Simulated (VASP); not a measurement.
# TePt (Pm-3m) in VASP: a series of runs, part 2 of 2

VASP 6.6.1. Earlier steps stand in the parts before.

### Step 3. Single point, PBE+U, collinear spin

INCAR

```
SYSTEM = TePt
PREC = Accurate
ENCUT = 500
EDIFF = 1E-6
ISMEAR = 0
SIGMA = 0.05
LREAL = .FALSE.
LASPH = .TRUE.
NELM = 200
ALGO = Normal
ISIF = 2
LWAVE = .FALSE.
LCHARG = .FALSE.
ISPIN = 2
MAGMOM = -0.07 0
LORBIT = 11
LMAXMIX = 4
LDAU = .TRUE.
LDAUTYPE = 2
LDAUL = 2 -1
LDAUU = 8 0
LDAUJ = 0 0
LDAUPRINT = 1
GGA = PE
NBANDS = 19
GGA_COMPAT = .FALSE.
```

KPOINTS

```
regular mesh
0
G
  5 5 5
  0 0 0
```

POSCAR

```
TePt
1.0
    3.5591902800      0.0000000000      0.0000000000
    0.0000000000      3.5591902800      0.0000000000
    0.0000000000      0.0000000000      3.5591902800
Pt Te
1 1
Direct
    0.0000000000      0.0000000000      0.0000000000
    0.5000000000      0.5000000000      0.5000000000
```

Potentials or basis: VASP PAW PBE potentials, release 64 (Pt, Te).

The run is started by

```sh
cat potpaw_PBE.64/Pt/POTCAR potpaw_PBE.64/Te/POTCAR > POTCAR
mpirun -np 1 vasp_std > vasp.out
```

OUTCAR:

```text
SYSTEM = TePt
   PREC = Accurate
   ENCUT = 500
   EDIFF = 1E-6
   ISMEAR = 0
   LREAL = .FALSE.
   LASPH = .TRUE.
   NELM = 200
   ISIF = 2
   ISPIN = 2
   LORBIT = 11
   GGA = PE

 ion  position               nearest neighbor table
   1  0.000  0.000  0.000-   2 3.08   2 3.08   2 3.08   2 3.08   2 3.08   2 3.08   2 3.08   2 3.08

   2  0.500  0.500  0.500-   1 3.08   1 3.08   1 3.08   1 3.08   1 3.08   1 3.08   1 3.08   1 3.08

  LATTYP: Found a simple cubic cell.
 ALAT       =     3.5591902800

  Lattice vectors:

 A1 = (   3.5591902800,   0.0000000000,   0.0000000000)
 A2 = (   0.0000000000,   3.5591902800,   0.0000000000)
 A3 = (   0.0000000000,   0.0000000000,   3.5591902800)

Analysis of symmetry for initial positions (statically):
=====================================================================
 Subroutine PRICEL returns:
 Original cell was already a primitive cell.

 Routine SETGRP: Setting up the symmetry group for a
 simple cubic supercell.

 Subroutine GETGRP returns: Found 48 space group operations
 (whereof 48 operations were pure point group operations)
 out of a pool of 48 trial point group operations.

The static configuration has the point symmetry O_h .

Analysis of symmetry for dynamics (positions and initial velocities):
=====================================================================
 Subroutine PRICEL returns:
 Original cell was already a primitive cell.

 Routine SETGRP: Setting up the symmetry group for a
 simple cubic supercell.

 Subroutine GETGRP returns: Found 48 space group operations
 (whereof 48 operations were pure point group operations)
 out of a pool of 48 trial point group operations.

The dynamic configuration has the point symmetry O_h .

Analysis of structural, dynamic, and magnetic symmetry:
=====================================================================
 Subroutine PRICEL returns:
 Original cell was already a primitive cell.

 Routine SETGRP: Setting up the symmetry group for a
 simple cubic supercell.

 Subroutine GETGRP returns: Found 48 space group operations
 (whereof 48 operations were pure point group operations)
 out of a pool of 48 trial point group operations.

The overall configuration has the point symmetry O_h .

 Subroutine INISYM returns: Found 48 space group operations
 (whereof 48 operations are pure point group operations),
 and found     1 'primitive' translations

----------------------------------------------------------------------------------------

                                     Primitive cell

  volume of cell :      45.0872

  direct lattice vectors                    reciprocal lattice vectors
     3.559190280  0.000000000  0.000000000     0.280962781  0.000000000  0.000000000
     0.000000000  3.559190280  0.000000000     0.000000000  0.280962781  0.000000000
     0.000000000  0.000000000  3.559190280     0.000000000  0.000000000  0.280962781

  length of vectors
     3.559190280  3.559190280  3.559190280     0.280962781  0.280962781  0.280962781

[... 116 lines left out ...]
 -0.0000 -0.0000  0.9578 -0.0000  0.0000
 -0.0000  0.0000 -0.0000  0.8885 -0.0000
  0.0000  0.0000  0.0000 -0.0000  0.9578

spin component  2

  0.9075 -0.0000 -0.0000  0.0000  0.0000
 -0.0000  0.9075 -0.0000  0.0000 -0.0000
 -0.0000 -0.0000  0.9587 -0.0000 -0.0000
  0.0000  0.0000 -0.0000  0.9075 -0.0000
  0.0000 -0.0000 -0.0000 -0.0000  0.9587

 occupancies and eigenvectors

  o =  0.8885  v =  1.0000  0.0000  0.0000  0.0000  0.0000  0.0000  0.0000  0.0000  0.0000  0.0000      0.0000  0.0000  0.0000  0.0000  0.0000  0.0000  0.0000  0.0000  0.0000  0.0000
  o =  0.8885  v =  0.0000  0.9882  0.0000  0.1531  0.0000  0.0000  0.0000  0.0000  0.0000  0.0000      0.0000  0.0000  0.0000  0.0000  0.0000  0.0000  0.0000  0.0000  0.0000  0.0000
  o =  0.8885  v =  0.0000 -0.1531 -0.0000  0.9882  0.0000  0.0000  0.0000  0.0000  0.0000  0.0000      0.0000  0.0000  0.0000  0.0000  0.0000  0.0000  0.0000  0.0000  0.0000  0.0000
  o =  0.9075  v =  0.0000  0.0000  0.0000  0.0000  0.0000  1.0000  0.0000  0.0000  0.0000  0.0000      0.0000  0.0000  0.0000  0.0000  0.0000  0.0000  0.0000  0.0000  0.0000  0.0000
  o =  0.9075  v =  0.0000  0.0000  0.0000  0.0000  0.0000  0.0000  0.5333 -0.0000 -0.8459  0.0000      0.0000  0.0000  0.0000  0.0000  0.0000  0.0000  0.0000  0.0000  0.0000  0.0000
  o =  0.9075  v =  0.0000  0.0000  0.0000  0.0000  0.0000  0.0000  0.8459 -0.0000  0.5333  0.0000      0.0000  0.0000  0.0000  0.0000  0.0000  0.0000  0.0000  0.0000  0.0000  0.0000
  o =  0.9578  v =  0.0000  0.0000 -0.9999  0.0000  0.0129  0.0000  0.0000  0.0000  0.0000  0.0000      0.0000  0.0000  0.0000  0.0000  0.0000  0.0000  0.0000  0.0000  0.0000  0.0000
  o =  0.9578  v =  0.0000 -0.0000  0.0129 -0.0000  0.9999  0.0000  0.0000  0.0000  0.0000  0.0000      0.0000  0.0000  0.0000  0.0000  0.0000  0.0000  0.0000  0.0000  0.0000  0.0000
  o =  0.9587  v =  0.0000  0.0000  0.0000  0.0000  0.0000  0.0000 -0.0000 -0.9998  0.0000  0.0187      0.0000  0.0000  0.0000  0.0000  0.0000  0.0000  0.0000  0.0000  0.0000  0.0000
  o =  0.9587  v =  0.0000  0.0000  0.0000  0.0000  0.0000  0.0000 -0.0000  0.0187 -0.0000  0.9998      0.0000  0.0000  0.0000  0.0000  0.0000  0.0000  0.0000  0.0000  0.0000  0.0000

 number of electron      16.0000000 magnetization      -0.0787677

 Free energy of the ion-electron system (eV)
  ---------------------------------------------------
  ext. energy  EPLUGINS =         0.00000000
  ---------------------------------------------------
  free energy    TOTEN  =        -4.16459192 eV

  energy without entropy =       -4.16279106  energy(sigma->0) =       -4.16369149

 E-fermi :   8.0611     XC(G=0): -11.0551

 val. band max:        7.9721494454   @ k =   0.4000   0.4000   0.4000
 cond. band min:       8.0717725176   @ k =   0.4000   0.4000   0.4000
 fundamental gap:      0.0996230722
 Fermi energy:         8.0610609086

 spin component 1

 k-point     1 :       0.0000    0.0000    0.0000
  band No.  band energies     occupation
      1      -5.1224      1.00000
      2       3.1328      1.00000
      3       3.1328      1.00000
      4       4.9162      1.00000
      5       4.9162      1.00000
      6       4.9162      1.00000
[... 196 lines left out ...]
      5       4.7933      1.00000
      6       4.7933      1.00000
[... 11 lines left out ...]
     18      26.8164      0.00000
     19      27.5244      0.00000
 Fermi energy:         8.0610609086

 spin component 2

 k-point     1 :       0.0000    0.0000    0.0000
  band No.  band energies     occupation
      1      -5.1414      1.00000
      2       3.1080      1.00000
      3       3.1080      1.00000
      4       4.7260      1.00000
      5       4.7260      1.00000
      6       4.7260      1.00000
[... 197 lines left out ...]
      6       4.7642      1.00000
[... 11 lines left out ...]
     18      26.8057      0.00000
     19      27.5054      0.00000

------------------------ aborting loop because EDIFF is reached ----------------------------------------

  FORCE on cell =-STRESS in cart. coord.  units (eV):
  Direction    XX          YY          ZZ          XY          YZ          ZX
  --------------------------------------------------------------------------------------
  -------------------------------------------------------------------------------------
  Total       -3.5186571     -3.5186571     -3.5186571      0.0000000      0.0000000      0.0000000
  in kB     -125.0356647   -125.0356647   -125.0356647      0.0000000      0.0000000      0.0000000
  external PRESSURE =    -125.0356647 kB  Pullay stress =       0.0000000 kB

 VOLUME and BASIS-vectors are now :
 -----------------------------------------------------------------------------
  energy-cutoff  :      500.00
  volume of cell :       45.09
      direct lattice vectors                 reciprocal lattice vectors
     3.559190280  0.000000000  0.000000000     0.280962781  0.000000000  0.000000000
     0.000000000  3.559190280  0.000000000     0.000000000  0.280962781  0.000000000
     0.000000000  0.000000000  3.559190280     0.000000000  0.000000000  0.280962781

 POSITION                                       TOTAL-FORCE (eV/Angst)
 -----------------------------------------------------------------------------------
      0.00000      0.00000      0.00000         0.000000      0.000000      0.000000
      1.77960      1.77960      1.77960         0.000000      0.000000      0.000000
 -----------------------------------------------------------------------------------
    total drift:                               -0.000000      0.000000     -0.000000

  FREE ENERGIE OF THE ION-ELECTRON SYSTEM (eV)
  ---------------------------------------------------
  free  energy   TOTEN  =        -4.1645919156 eV

  energy  without entropy=       -4.1627910628  energy(sigma->0) =       -4.16369149

 total charge

# of ion       s       p       d       tot
------------------------------------------
    1        0.369   0.232   9.142   9.742
    2        1.463   1.619   0.054   3.136
--------------------------------------------------
tot          1.832   1.851   9.196  12.879

 magnetization (x)

# of ion       s       p       d       tot
------------------------------------------
    1        0.001  -0.002  -0.059  -0.060
    2       -0.000  -0.016  -0.000  -0.016
--------------------------------------------------
tot          0.001  -0.018  -0.059  -0.076
```

OSZICAR:

```text
N       E                     dE             d eps       ncg     rms          rms(c)
DAV:   1     0.724803796431E+02    0.72480E+02   -0.62725E+03   776   0.678E+02
DAV:   2    -0.187503168548E+01   -0.74355E+02   -0.67752E+02   872   0.153E+02
DAV:   3    -0.418620357648E+01   -0.23112E+01   -0.22847E+01   956   0.261E+01
DAV:   4    -0.420587571192E+01   -0.19672E-01   -0.19669E-01   911   0.274E+00
DAV:   5    -0.420616082756E+01   -0.28512E-03   -0.28511E-03   949   0.331E-01    0.123E+01
DAV:   6    -0.407772591194E+01    0.12843E+00   -0.39300E-01   789   0.576E+00    0.845E+00
DAV:   7    -0.413228241882E+01   -0.54557E-01   -0.12314E-01   849   0.209E+00    0.505E+00
DAV:   8    -0.416559415125E+01   -0.33312E-01   -0.52745E-02   815   0.166E+00    0.925E-01
DAV:   9    -0.416445110075E+01    0.11431E-02   -0.37821E-03   857   0.390E-01    0.785E-01
DAV:  10    -0.416453786204E+01   -0.86761E-04   -0.11156E-03   855   0.204E-01    0.254E-01
DAV:  11    -0.416457860852E+01   -0.40746E-04   -0.69424E-04   837   0.169E-01    0.299E-01
DAV:  12    -0.416459135527E+01   -0.12747E-04   -0.76603E-05   811   0.572E-02    0.767E-02
DAV:  13    -0.416459191558E+01   -0.56030E-06   -0.16602E-06   862   0.697E-03
   1 F= -.41645919E+01 E0= -.41636915E+01  d E =-.180085E-02  mag=    -0.0786
```

stdout:

```text
POSCAR found type information on POSCAR PtTe
 POSCAR found :  2 types and       2 ions
 scaLAPACK will be used
 LDA part: xc-table for (Slater+PW92), standard interpolation
 POSCAR, INCAR and KPOINTS ok, starting setup
 FFT: planning ... GRIDC
 FFT: planning ... GRID_SOFT
 FFT: planning ... GRID
 WAVECAR not read
 entering main loop
```

Wall time 13 s (1 thread of AMD EPYC 9R45 (Zen 5), shared host); peak memory 0.14 GiB.

Results:

```
Free energy                                           : -4.1646 eV
Pressure                                              : -12.5 GPa
Net moment                                            : -0.08 μB per cell
Site moments                                          : Pt -0.06; Te -0.02 μB
Valence electrons inside the program's atomic spheres : Pt 9.74; Te 3.14
```

Levels at points of the mesh, in eV from the Fermi level:
Spin up:
| k point | band 6 | band 7 | band 8 | band 9 | band 10 | band 11 |
| --- | --- | --- | --- | --- | --- | --- |
| (0.00, 0.00, 0.00) | -3.14 | -0.68 | -0.68 | -0.68 | 1.03 | 6.73 |
Spin down:
| k point | band 6 | band 7 | band 8 | band 9 | band 10 | band 11 |
| --- | --- | --- | --- | --- | --- | --- |
| (0.00, 0.00, 0.00) | -3.34 | -0.69 | -0.69 | -0.69 | 1.01 | 6.70 |

Eigenvalues of the final occupation matrices:
```
    site  spin  trace               eigenvalues
site 1 d     1   4.58  0.89 0.89 0.89 0.96 0.96
site 1 d     2   4.64  0.91 0.91 0.91 0.96 0.96
```

Caveat: the cell stands under tension; spin-orbit coupling is left out, which moves the levels of the heavy elements; the U is typed as a test and isn't derived for this compound.
